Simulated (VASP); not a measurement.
Set up this calculation in VASP 6.6.1, as the native input.

```
Task                   : relaxation of cell and atoms
Functional             : PBE
Potentials or basis    : VASP PAW PBE potentials, release 64 (Al)
Cutoff                 : 600 eV
k mesh                 : 18 × 18 × 6
Occupations            : gaussian, width 0.1 eV
Spin                   : no spin polarisation
Dipole correction      : no
Further INCAR settings : ALGO = Fast; EDIFF = 1e-06; IBRION = 2; EDIFFG = -0.01; NSW = 100; ISIF = 3
```

The structure of Al lies in POSCAR:

```
Al
1.0
    2.4616837959     -1.4148332508      0.0000000000
    2.4616837959      1.4148332508      0.0000000000
   -1.9870631465      0.0000000000      9.5765400800
Al
4
Direct
    0.2191799021      0.2191799021      0.1231318842
    0.7808200979      0.7808200979      0.8768681158
    0.3648738324      0.3648738324      0.6273705298
    0.6351261676      0.6351261676      0.3726294702
```

The input as run:

INCAR

```
SYSTEM = Al
ALGO = Fast
EDIFF = 1E-6
EDIFFG = -0.01
ENCUT = 600
GGA = PE
IBRION = 2
ISIF = 3
ISMEAR = 0
LASPH = .True.
LCHARG = .False.
LREAL = .False.
LWAVE = .False.
NELM = 100
NSW = 100
PREC = Accurate
SIGMA = 0.1
```

KPOINTS

```
k-points
0
Gamma
  18 18 6
  0 0 0
```

Potentials or basis: VASP PAW PBE potentials, release 64 (Al).

Command:

```bash
$ cat potpaw_PBE.64/Al/POTCAR > POTCAR
$ mpirun -np 1 vasp_std > vasp.out
```

Results of the run:

* Relaxed volume: 16.57 Å³/atom
* Relaxed cell: a = 2.866 Å, b = 2.866 Å, c = 9.474 Å, α = 98.63°, β = 98.63°, γ = 59.87°
* Space group after relaxing (to 0.1 Å): R-3m (No. 166)
* Energy gained by relaxing: 4.4 meV/atom
* Ionic steps: 21
* Pressure after relaxing: 0.0 GPa
* Largest force after relaxing: 0.006 eV/Å
* Band gap on the k mesh: zero (bands 6 and 7 overlap by 6.00 eV)

Wall time 17 min on 1 thread of Intel(R) Xeon(R) 6975P-C (Granite Rapids), on a shared host, peak memory 0.5 GiB.
